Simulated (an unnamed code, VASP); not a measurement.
**SbTe2O3 in VASP and in the unnamed code**

```
Sb Te O
1.0
     6.27980    0.00000    0.00000
    -3.13990    5.43847    0.00000
     0.00000    0.00000    3.39839
Sb Te O
1 2 3
Cartesian
  0.0000 0.0000 0.0000
  0.0000 3.6256 0.0000
  3.1399 1.8128 0.0000
  3.1399 0.0000 1.6992
  1.5700 2.7192 1.6992
  -1.5700 2.7192 1.6992
```

Change from the starting cell: species swapped into the CeB2Ru3 type (P6/mmm, No. 191).

Alike in both runs: task relaxation of cell and atoms; functional PBE; k mesh 3 × 3 × 6; occupations gaussian, width 0.1 eV; no spin polarisation.

|  | VASP | unnamed code |
| --- | --- | --- |
| version | VASP 6.6.1 | unnamed code |
| potentials or method | VASP PAW PBE potentials, release 64 (Sb, Te, O), cutoff 600 eV | scalar-relativistic, plane waves, PAW |
| valence electrons in the cell | 35 | 65 |

The unnamed code gave:

```
gap on the k mesh at the Fermi level, each at its own relaxed structure (eV) : none
relaxed volume (Å³/atom)                                                     : 16.16
relaxed cell length with the largest relative difference (Å)                 : 5.762
```

**Question.** Which values does VASP return?

**Answer.** gap on the k mesh at the Fermi level, each at its own relaxed structure (eV): none; relaxed volume (Å³/atom): 16.04; relaxed cell length with the largest relative difference (Å): 5.743.

A gap of «none» marks a metal or a gap that the smearing closes. VASP's potentials hold 35 valence electrons a cell and the unnamed code's 65, so a difference there can come from the potentials and not from the codes.

The k mesh is coarse, so the values compare programs but aren't converged. Neither program's run includes spin-orbit coupling. Noted on VASP's run: the volume moved by over 15 %.

Cost of the runs:

- unnamed code: 48 s of wall time on 1 thread of an Intel Xeon at 2.5 GHz (Skylake/Cascade Lake), started by `dft run input.yaml --threads 1 --pin off --max-ram 2560MiB --backend cpu --events-out ev --progress --plain --runs-dir out`.

Each run was timed once on a shared host, so it is rough. The unnamed code's time covers its whole relaxation, of 6 steps. The unnamed code was a development build. These times show the scale of the cost.
